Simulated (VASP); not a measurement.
# Sn (I4_1/amd) in VASP: single point with r2SCAN

Aim: the single point of Sn with r2SCAN.

Everything below comes from runs of VASP 6.6.1. Logs are shortened: lines on timing, memory, paths and dates and some standing lists are left out, and cuts for length are marked.

### Step 1. The cell of the first run

The structure is tetragonal, space group I4_1/amd (No. 141). Conventional cell: a = 4.406 Å, b = 4.406 Å, c = 6.491 Å, α = 90.00°, β = 90.00°, γ = 90.00°. Within 3.6 Å of Sn (site symmetry -4m2) lie 4 Sn at 2.74 Å.

### Step 2. Single point, r2SCAN (strain -0.040 along x and y, +0.000 along z)

POSCAR

```
Sn
1.0
    0.0000000000      3.1157760000      3.2456000000
    3.1157760000      0.0000000000      3.2456000000
    3.1157760000      3.1157760000      0.0000000000
Sn
2
Direct
    0.5000000000      0.5000000000      0.5000000000
    0.7500000000      0.7500000000      0.7500000000
```

INCAR.step1

```
SYSTEM = Sn
  PREC = Accurate
  ENCUT = 550
  ISMEAR = 0
  SIGMA = 0.15
  LREAL = .FALSE.
  LASPH = .TRUE.
  NELM = 120
  NBANDS = 21
  GGA = PE
  ALGO = Normal
  EDIFF = 1E-5
  LWAVE = .TRUE.
  LCHARG = .FALSE.
  GGA_COMPAT = .FALSE.
```

INCAR.step2

```
SYSTEM = Sn
  PREC = Accurate
  ENCUT = 550
  EDIFF = 1E-6
  ISMEAR = 0
  SIGMA = 0.15
  LREAL = .FALSE.
  LASPH = .TRUE.
  NELM = 120
  ALGO = Normal
  ISIF = 2
  LWAVE = .FALSE.
  LCHARG = .FALSE.
  METAGGA = R2SCAN
  LMIXTAU = .TRUE.
  NBANDS = 21
  ISTART = 1
  GGA_COMPAT = .FALSE.
```

KPOINTS

```
regular mesh
0
G
  12 12 12
  0 0 0
```

Potentials or basis: VASP PAW PBE potentials, release 64 (Sn_d).

Started as:

```bash
$ cat potpaw_PBE.64/Sn_d/POTCAR > POTCAR
$ cp INCAR.step1 INCAR
$ mpirun -np 1 vasp_std > vasp.out
$ cp INCAR.step2 INCAR
$ mpirun -np 1 vasp_std > vasp.out
```

OUTCAR:

```text
SYSTEM = Sn
   PREC = Accurate
   ENCUT = 550
   EDIFF = 1E-6
   ISMEAR = 0
   LREAL = .FALSE.
   LASPH = .TRUE.
   NELM = 120
   ISIF = 2
   METAGGA = R2SCAN
   ISTART = 1

 ion  position               nearest neighbor table
   1  0.500  0.500  0.500-   2 2.74   2 2.74   2 2.74   2 2.74
   2  0.750  0.750  0.750-   1 2.74   1 2.74   1 2.74   1 2.74

  LATTYP: Found a body centered tetragonal cell.
 ALAT       =     4.4063726765
 C/A-ratio  =     1.4731391275

  Lattice vectors:

 A1 = (  -3.1157760000,   0.0000000000,   3.2456000000)
 A2 = (   3.1157760000,   0.0000000000,   3.2456000000)
 A3 = (   0.0000000000,   3.1157760000,  -3.2456000000)

Analysis of symmetry for initial positions (statically):
=====================================================================
 Subroutine PRICEL returns:
 Original cell was already a primitive cell.

 Routine SETGRP: Setting up the symmetry group for a
 body centered tetragonal supercell.

 Subroutine GETGRP returns: Found 16 space group operations
 (whereof  8 operations were pure point group operations)
 out of a pool of 16 trial point group operations.

The static configuration has the point symmetry D_2d.
 The point group associated with its full space group is D_4h.

Analysis of symmetry for dynamics (positions and initial velocities):
=====================================================================
 Subroutine PRICEL returns:
 Original cell was already a primitive cell.

 Routine SETGRP: Setting up the symmetry group for a
 body centered tetragonal supercell.

 Subroutine GETGRP returns: Found 16 space group operations
 (whereof  8 operations were pure point group operations)
 out of a pool of 16 trial point group operations.

The dynamic configuration has the point symmetry D_2d.
 The point group associated with its full space group is D_4h.

 Subroutine INISYM returns: Found 16 space group operations
 (whereof  8 operations are pure point group operations),
 and found     1 'primitive' translations

----------------------------------------------------------------------------------------

                                     Primitive cell

  volume of cell :      63.0170

  direct lattice vectors                    reciprocal lattice vectors
     0.000000000  3.115776000  3.245600000    -0.160473667  0.160473667  0.154054720
     3.115776000  0.000000000  3.245600000     0.160473667 -0.160473667  0.154054720
     3.115776000  3.115776000  0.000000000     0.160473667  0.160473667 -0.154054720

[... 81 lines left out ...]
   ENCUT  =  550.0 eV  40.42 Ry    6.36 a.u.   8.60  8.60  8.43*2*pi/ulx,y,z
   NELM   =    120;   NELMIN=  2; NELMDL=  0     # of ELM steps
   EDIFF  = 0.1E-05   stopping-criterion for ELM
   LREAL  =      F    real-space projection
   EDIFFG = 0.1E-04   stopping-criterion for IOM
   NSW    =      0    number of steps for IOM
   IBRION =     -1    ionic relax: 0-MD 1-quasi-New 2-CG
   NFREE  =      0    steps in history (QN), initial steepest desc. (CG)
   ISIF   =      2    stress and relaxation
   ISYM   =      2    0-nonsym 1-usesym 2-fastsym
   POTIM  = 0.5000    time-step for ionic-motion
   TEBEG  =    0.0;   TEEND  =   0.0 temperature during run
   PSTRESS=    0.0 pullay stress
   NELECT =      28.0000    total number of electrons
   NUPDOWN=      -1.0000    fix difference up-down
   EMIN   =  10.00;   EMAX   =-10.00  energy-range for DOS
   EFERMI =   0.00;   METHOD = LEGACY
   ISMEAR =     0;   SIGMA  =   0.15  broadening in eV -4-tet -1-fermi 0-gaus
   EFERMI_NEDOS =   21; number of points for ismear=-14 and -15
   IALGO  =     38    algorithm
   IMIX   =      4    mixing-type and parameters
     AMIX     =   0.40;   BMIX     =  1.00
     AMIX_MAG =   1.60;   BMIX_MAG =  1.00
  volume/ion in A,a.u.               =      31.51       212.63
  Fermi-wavevector in a.u.,A,eV,Ry     =   1.249228  2.360699 21.232850  1.560570
  Thomas-Fermi vector in A             =   2.383278
   LORBIT       =      0    0 simple, 1 ext, 2 COOP (PROOUT), +10 PAW based schemes
   METAGGA = R2SCAN    functional components
   LHFCALC =     F    Hartree Fock is set to
   AEXX    =    0.0000 exact exchange contribution
   IVDW    =     0    specifies the selected vdW correction
   LEPSILON=     F    determine dielectric tensor
   LRPA    =     F    only Hartree local field effects (RPA)
 non-spin polarized calculation
 Gauss-broadening in eV      SIGMA  =   0.15
  energy-cutoff  :      550.00
  volume of cell :       63.02
 maximum number of plane-waves:      1876
   NGX = 17   NGY = 17   NGZ = 17

 number of electron      28.0000002 magnetization

 Free energy of the ion-electron system (eV)
  ---------------------------------------------------
  ext. energy  EPLUGINS =         0.00000000
  ---------------------------------------------------
  free energy    TOTEN  =       -49.34256547 eV

  energy without entropy =      -49.34219132  energy(sigma->0) =      -49.34237839

 E-fermi :   6.6526     XC(G=0):  -9.9852

 val. band max:        6.6035091222   @ k =   0.0000   0.0000   0.0000
 cond. band min:       6.7319128970   @ k =   0.0000   0.0000   0.0000
 fundamental gap:      0.1284037747
 Fermi energy:         6.6525884674

 k-point     1 :       0.0000    0.0000    0.0000
  band No.  band energies     occupation
      1     -16.1136      2.00000
      2     -16.1136      2.00000
      3     -16.0903      2.00000
      4     -16.0328      2.00000
      5     -16.0210      2.00000
      6     -15.6473      2.00000
[... 565 lines left out ...]
     20      14.8706      0.00000
     21      15.1214      0.00000

 [... further k-points ...]

------------------------ aborting loop because EDIFF is reached ----------------------------------------

  FORCE on cell =-STRESS in cart. coord.  units (eV):
  Direction    XX          YY          ZZ          XY          YZ          ZX
  --------------------------------------------------------------------------------------
  -------------------------------------------------------------------------------------
  Total        2.7959481      2.7959481      2.1647463      0.0000000      0.0000000      0.0000000
  in kB       71.0856989     71.0856989     55.0376829      0.0000000      0.0000000      0.0000000
  external PRESSURE =      65.7363602 kB  Pullay stress =       0.0000000 kB

 VOLUME and BASIS-vectors are now :
 -----------------------------------------------------------------------------
  energy-cutoff  :      550.00
  volume of cell :       63.02
      direct lattice vectors                 reciprocal lattice vectors
     0.000000000  3.115776000  3.245600000    -0.160473667  0.160473667  0.154054720
     3.115776000  0.000000000  3.245600000     0.160473667 -0.160473667  0.154054720
     3.115776000  3.115776000  0.000000000     0.160473667  0.160473667 -0.154054720

 POSITION                                       TOTAL-FORCE (eV/Angst)
 -----------------------------------------------------------------------------------
      3.11578      3.11578      3.24560         0.000000     -0.000000      0.000000
      4.67366      4.67366      4.86840        -0.000000      0.000000     -0.000000
 -----------------------------------------------------------------------------------
    total drift:                                0.000000      0.000000      0.000000

  FREE ENERGIE OF THE ION-ELECTRON SYSTEM (eV)
  ---------------------------------------------------
  free  energy   TOTEN  =       -49.3425654667 eV

  energy  without entropy=      -49.3421913167  energy(sigma->0) =      -49.34237839
```

OSZICAR.step1:

```text
N       E                     dE             d eps       ncg     rms          rms(c)
DAV:   1     0.236215188930E+03    0.23622E+03   -0.15311E+04  6969   0.208E+03
DAV:   2     0.187547639607E+02   -0.21746E+03   -0.21264E+03  6871   0.471E+02
DAV:   3    -0.668923514435E+01   -0.25444E+02   -0.25281E+02  7931   0.144E+02
DAV:   4    -0.750940414929E+01   -0.82017E+00   -0.81980E+00  7871   0.291E+01
DAV:   5    -0.753671051681E+01   -0.27306E-01   -0.27306E-01  9825   0.517E+00    0.364E+00
DAV:   6    -0.747861999699E+01    0.58091E-01   -0.32087E-02  9358   0.207E+00    0.213E+00
DAV:   7    -0.745109719244E+01    0.27523E-01   -0.53285E-02  7467   0.232E+00    0.168E-01
DAV:   8    -0.745308350051E+01   -0.19863E-02   -0.64144E-03  7841   0.863E-01    0.504E-02
DAV:   9    -0.745338846465E+01   -0.30496E-03   -0.42371E-04  8025   0.161E-01    0.129E-02
DAV:  10    -0.745340599821E+01   -0.17534E-04   -0.32020E-05  6762   0.472E-02    0.588E-03
DAV:  11    -0.745340992467E+01   -0.39265E-05   -0.88689E-06  6036   0.329E-02
   1 F= -.74534099E+01 E0= -.74528369E+01  d E =-.114610E-02
```

Run time: 23 min. Hardware: 1 thread of Oxide Virtual Turin-like, shared host; peak memory 0.31 GiB.

Results:

```yaml
Free_energy: -49.3426 eV
Pressure: 6.6 GPa
```

Stress tensor (GPa, compression positive):
```
7.11 0.00 0.00
0.00 7.11 0.00
0.00 0.00 5.50
```

Caveat: the cell differs from its parent crystal (strain -0.040 along x and y, +0.000 along z); the cell stands under pressure; the PAW data sets were made with another functional, which shifts forces and pressure a little; spin-orbit coupling is left out, which moves the levels of the heavy elements.
